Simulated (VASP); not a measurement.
# GaAs (F-43m) in VASP: single point with PBE

Aim: the single point of GaAs with PBE.

Everything below comes from runs of VASP 6.6.1. Logs are shortened: lines on timing, memory, paths and dates and some standing lists are left out, and cuts for length are marked.

### Step 1. The cell of the first run

The structure is cubic, space group F-43m (No. 216). Conventional cell: a = 5.746 Å, b = 5.746 Å, c = 5.746 Å, α = 90.00°, β = 90.00°, γ = 90.00°. Within 3.3 Å of Ga (site symmetry -43m) lie 4 As at 2.49 Å. Within 3.3 Å of As (site symmetry -43m) lie 4 Ga at 2.49 Å.

### Step 2. Single point, PBE

File INCAR:

```
SYSTEM = GaAs
ALGO = Normal
EDIFF = 1E-6
ENCUT = 500
GGA = PE
GGA_COMPAT = .False.
ISIF = 2
ISMEAR = 0
LASPH = .True.
LCHARG = .True.
LELF = .True.
LREAL = .False.
LVHAR = .True.
LWAVE = .False.
NBANDS = 26
NELM = 120
PREC = Accurate
SIGMA = 0.01
```

File KPOINTS:

```
k-points
0
Gamma
  10 6 10
  0 0 0
```

File POSCAR:

```
GaAs
1.0
    4.0629735413      0.0000000000      0.0000000000
    0.0000000000      5.7459123563      0.0000000000
    0.0000000000      0.0000000000      4.0629735413
Ga As
2 2
Direct
    0.0000000000      0.0000000000      0.0000000000
    0.5000000000      0.5000000000      0.4999881000
    0.5000000000      0.2500000000      0.0000000000
    0.0000000000      0.7500000000      0.4999881000
```

Potentials or basis: VASP PAW PBE potentials, release 64 (Ga_d, As).

The run is started by

```sh
cat potpaw_PBE.64/Ga_d/POTCAR potpaw_PBE.64/As/POTCAR > POTCAR
mpirun -np 1 vasp_std > vasp.out
```

OUTCAR:

```text
SYSTEM = GaAs
   EDIFF = 1E-6
   ENCUT = 500
   GGA = PE
   ISIF = 2
   ISMEAR = 0
   LASPH = .True.
   LREAL = .False.
   NELM = 120
   PREC = Accurate

 ion  position               nearest neighbor table
   1  0.000  0.000  0.000-   4 2.49   3 2.49   3 2.49   4 2.49
   2  0.500  0.500  0.500-   3 2.49   4 2.49   4 2.49   3 2.49
   3  0.500  0.250  0.000-   2 2.49   1 2.49   1 2.49   2 2.49
   4  0.000  0.750  0.500-   1 2.49   2 2.49   2 2.49   1 2.49

  LATTYP: Found a simple tetragonal cell.
 ALAT       =     4.0629735413
 C/A-ratio  =     1.4142135798

  Lattice vectors:

 A1 = (  -4.0629735413,   0.0000000000,   0.0000000000)
 A2 = (   0.0000000000,   0.0000000000,   4.0629735413)
 A3 = (   0.0000000000,   5.7459123563,   0.0000000000)

Analysis of symmetry for initial positions (statically):
=====================================================================
 Subroutine PRICEL returns:
 Original cell was already a primitive cell.

 Routine SETGRP: Setting up the symmetry group for a
 simple tetragonal supercell.

 Subroutine GETGRP returns: Found  4 space group operations
 (whereof  2 operations were pure point group operations)
 out of a pool of 16 trial point group operations.

The static configuration has the point symmetry C_1h.
 The point group associated with its full space group is C_2v.

Analysis of symmetry for dynamics (positions and initial velocities):
=====================================================================
 Subroutine PRICEL returns:
 Original cell was already a primitive cell.

 Routine SETGRP: Setting up the symmetry group for a
 simple tetragonal supercell.

 Subroutine GETGRP returns: Found  4 space group operations
 (whereof  2 operations were pure point group operations)
 out of a pool of 16 trial point group operations.

The dynamic configuration has the point symmetry C_1h.
 The point group associated with its full space group is C_2v.

 Subroutine INISYM returns: Found  4 space group operations
 (whereof  2 operations are pure point group operations),
 and found     1 'primitive' translations

----------------------------------------------------------------------------------------

                                     Primitive cell

  volume of cell :      94.8521

  direct lattice vectors                    reciprocal lattice vectors
     4.062973541  0.000000000  0.000000000     0.246125157  0.000000000  0.000000000
     0.000000000  5.745912356  0.000000000     0.000000000  0.174036765  0.000000000
     0.000000000  0.000000000  4.062973541     0.000000000  0.000000000  0.246125157

  length of vectors
     4.062973541  5.745912356  4.062973541     0.246125157  0.174036765  0.246125157

  position of ions in fractional coordinates (direct lattice)
     0.000000000  0.000000000  0.000000000
     0.500000000  0.500000000  0.499988100
     0.500000000  0.250000000  0.000000000
     0.000000000  0.750000000  0.499988100

  ion indices of the primitive-cell ions
   primitive index   ion index
                 1           1
                 2           2
                 3           3
                 4           4

----------------------------------------------------------------------------------------

 KPOINTS: k-points

Automatic generation of k-mesh.
 Grid dimensions read from file:
 generate k-points for:   10    6   10

 Generating k-lattice:

  Cartesian coordinates                     Fractional coordinates (reciprocal lattice)
     0.024612516  0.000000000  0.000000000     0.100000000  0.000000000  0.000000000
     0.000000000  0.029006128  0.000000000     0.000000000  0.166666667  0.000000000
     0.000000000  0.000000000  0.024612516     0.000000000  0.000000000  0.100000000

  Length of vectors
     0.024612516  0.029006128  0.024612516

  Shift w.r.t. Gamma in fractional coordinates (k-lattice)
     0.000000000  0.000000000  0.000000000

 Subroutine IBZKPT returns following result:
 ===========================================

 Found    144 irreducible k-points:

 Following reciprocal coordinates:
            Coordinates               Weight
  0.000000  0.000000  0.000000      1.000000
  0.100000  0.000000  0.000000      2.000000
  0.000000  0.000000 -0.100000      2.000000
  0.200000  0.000000  0.000000      2.000000
  0.000000  0.000000 -0.200000      2.000000
  0.300000  0.000000  0.000000      2.000000
[... 16 lines left out ...]
  0.000000  0.333333  0.000000      2.000000
  0.100000  0.333333  0.000000      4.000000
 [... further k-points ...]
   k-points           NKPTS =    144   k-points in BZ     NKDIM =    144   number of bands    NBANDS=     26
   number of dos      NEDOS =    301   number of ions     NIONS =      4
   total plane-waves  NPLWV =  37800
   dimension x,y,z NGX =    30 NGY =   42 NGZ =   30
   dimension x,y,z NGXF=    60 NGYF=   84 NGZF=   60
   ions per type =               2   2
   NGX,Y,Z   is equivalent  to a cutoff of  12.28, 12.15, 12.28 a.u.
   NGXF,Y,Z  is equivalent  to a cutoff of  24.55, 24.30, 24.55 a.u.
 SYSTEM =  GaAs
   PREC   = accura    normal or accurate (medium, high low for compatibility)
   ISTART =      0    job   : 0-new  1-cont  2-samecut
   ICHARG =      2    charge: 1-file 2-atom 10-const
   ISPIN  =      1    spin polarized calculation?
   LNONCOLLINEAR =      F non collinear calculations
   LSORBIT =      F    spin-orbit coupling
   LASPH  =      T    aspherical Exc in radial PAW
   ENCUT  =  500.0 eV  36.75 Ry    6.06 a.u.   7.41 10.48  7.41*2*pi/ulx,y,z
   NELM   =    120;   NELMIN=  2; NELMDL= -5     # of ELM steps
   EDIFF  = 0.1E-05   stopping-criterion for ELM
   LREAL  =      F    real-space projection
   EDIFFG = 0.1E-04   stopping-criterion for IOM
   NSW    =      0    number of steps for IOM
   IBRION =     -1    ionic relax: 0-MD 1-quasi-New 2-CG
   NFREE  =      0    steps in history (QN), initial steepest desc. (CG)
   ISIF   =      2    stress and relaxation
   ISYM   =      2    0-nonsym 1-usesym 2-fastsym
   POTIM  = 0.5000    time-step for ionic-motion
   TEBEG  =    0.0;   TEEND  =   0.0 temperature during run
   PSTRESS=    0.0 pullay stress
   NELECT =      36.0000    total number of electrons
   NUPDOWN=      -1.0000    fix difference up-down
   EMIN   =  10.00;   EMAX   =-10.00  energy-range for DOS
   EFERMI =   0.00;   METHOD = LEGACY
   ISMEAR =     0;   SIGMA  =   0.01  broadening in eV -4-tet -1-fermi 0-gaus
   EFERMI_NEDOS =   21; number of points for ismear=-14 and -15
   IALGO  =     38    algorithm
   IMIX   =      4    mixing-type and parameters
     AMIX     =   0.40;   BMIX     =  1.00
     AMIX_MAG =   1.60;   BMIX_MAG =  1.00
  volume/ion in A,a.u.               =      23.71       160.02
  Fermi-wavevector in a.u.,A,eV,Ry     =   1.185296  2.239884 19.115174  1.404926
  Thomas-Fermi vector in A             =   2.321492
   LORBIT       =      0    0 simple, 1 ext, 2 COOP (PROOUT), +10 PAW based schemes
   GGA     = PE    functional components
   LHFCALC =     F    Hartree Fock is set to
   AEXX    =    0.0000 exact exchange contribution
   IVDW    =     0    specifies the selected vdW correction
   LEPSILON=     F    determine dielectric tensor
   LRPA    =     F    only Hartree local field effects (RPA)
 non-spin polarized calculation
 Gauss-broadening in eV      SIGMA  =   0.01
  energy-cutoff  :      500.00
  volume of cell :       94.85
 maximum number of plane-waves:      2437
 NGX is ok and might be reduce to    30

 number of electron      36.0000051 magnetization

 Free energy of the ion-electron system (eV)
  ---------------------------------------------------
  ext. energy  EPLUGINS =         0.00000000
  ---------------------------------------------------
  free energy    TOTEN  =       -16.55205460 eV

  energy without entropy =      -16.55205460  energy(sigma->0) =      -16.55205460

 E-fermi :   3.5290     XC(G=0):  -9.3717

 val. band max:        3.4863363128   @ k =   0.0000   0.0000   0.0000
 cond. band min:       3.6477861635   @ k =   0.0000   0.0000   0.0000
 fundamental gap:      0.1614498507
 Fermi energy:         3.5290177628

 k-point     1 :       0.0000    0.0000    0.0000
  band No.  band energies     occupation
      1     -11.3319      2.00000
      2     -11.2386      2.00000
      3     -11.2386      2.00000
      4     -11.2385      2.00000
      5     -11.1972      2.00000
      6     -11.1972      2.00000
[... 18 lines left out ...]
     25      10.9261      0.00000
     26      13.2893      0.00000

 k-point     2 :       0.1000    0.0000    0.0000
  band No.  band energies     occupation
      1     -11.3300      2.00000
      2     -11.2435      2.00000
      3     -11.2375      2.00000
      4     -11.2366      2.00000
      5     -11.2000      2.00000
      6     -11.1982      2.00000
[... 18 lines left out ...]
     25      11.3600      0.00000
     26      12.6095      0.00000

 k-point     3 :       0.0000    0.0000   -0.1000
  band No.  band energies     occupation
      1     -11.3300      2.00000
      2     -11.2435      2.00000
      3     -11.2375      2.00000
      4     -11.2366      2.00000
      5     -11.2000      2.00000
      6     -11.1982      2.00000
[... 18 lines left out ...]
     25      11.3600      0.00000
     26      12.6001      0.00000

 k-point     4 :       0.2000    0.0000    0.0000
  band No.  band energies     occupation
      1     -11.3250      2.00000
      2     -11.2565      2.00000
      3     -11.2344      2.00000
      4     -11.2319      2.00000
      5     -11.2055      2.00000
      6     -11.2009      2.00000
[... 18 lines left out ...]
     25      11.6081      0.00000
     26      11.9145      0.00000
[... 496 lines left out ...]
      1     -11.3018      2.00000
      2     -11.3018      2.00000
      3     -11.2197      2.00000
      4     -11.2197      2.00000
      5     -11.2186      2.00000
      6     -11.2186      2.00000
[... 18 lines left out ...]
     25      10.4077      0.00000
     26      10.4079      0.00000

 k-point    23 :       0.0000    0.3333    0.0000
  band No.  band energies     occupation
      1     -11.3123      2.00000
      2     -11.2665      2.00000
      3     -11.2285      2.00000
      4     -11.2285      2.00000
      5     -11.2079      2.00000
      6     -11.2079      2.00000
[... 18 lines left out ...]
     25      10.9296      0.00000
     26      11.2690      0.00000

 k-point    24 :       0.1000    0.3333    0.0000
  band No.  band energies     occupation
      1     -11.3114      2.00000
      2     -11.2681      2.00000
      3     -11.2291      2.00000
      4     -11.2282      2.00000
      5     -11.2098      2.00000
      6     -11.2087      2.00000
[... 18 lines left out ...]
     25      10.3142      0.00000
     26      10.9584      0.00000

 [... further k-points ...]
[... 5 lines left out ...]
  --------------------------------------------------------------------------------------
  -------------------------------------------------------------------------------------
  Total        0.0811719      0.0715118      0.0811896      0.0000000      0.0000000      0.0000000
  in kB        1.3711003      1.2079293      1.3713993      0.0000000      0.0000000      0.0000000
  external PRESSURE =       1.3168096 kB  Pullay stress =       0.0000000 kB

 VOLUME and BASIS-vectors are now :
 -----------------------------------------------------------------------------
  energy-cutoff  :      500.00
  volume of cell :       94.85
      direct lattice vectors                 reciprocal lattice vectors
     4.062973541  0.000000000  0.000000000     0.246125157  0.000000000  0.000000000
     0.000000000  5.745912356  0.000000000     0.000000000  0.174036765  0.000000000
     0.000000000  0.000000000  4.062973541     0.000000000  0.000000000  0.246125157

 POSITION                                       TOTAL-FORCE (eV/Angst)
 -----------------------------------------------------------------------------------
      0.00000      0.00000      0.00000         0.000000     -0.000000     -0.000324
      2.03149      2.87296      2.03144         0.000000     -0.000000      0.000324
      2.03149      1.43648      0.00000         0.000000      0.000000     -0.000386
      0.00000      4.30943      2.03144         0.000000      0.000000      0.000386
 -----------------------------------------------------------------------------------
    total drift:                                0.000000     -0.000003      0.000000

  FREE ENERGIE OF THE ION-ELECTRON SYSTEM (eV)
  ---------------------------------------------------
  free  energy   TOTEN  =       -16.5520545977 eV

  energy  without entropy=      -16.5520545977  energy(sigma->0) =      -16.55205460
```

It took 2.6 min on 1 thread of Oxide Virtual Turin-like, shared host; peak memory 0.36 GiB.

Results:

```yaml
Free_energy: -16.5521 eV
Pressure: 0.1 GPa
Band_gap_on_the_k_mesh: 0.16 eV
```

Caveat: semilocal functionals underestimate gaps, and a narrow one can read as zero.
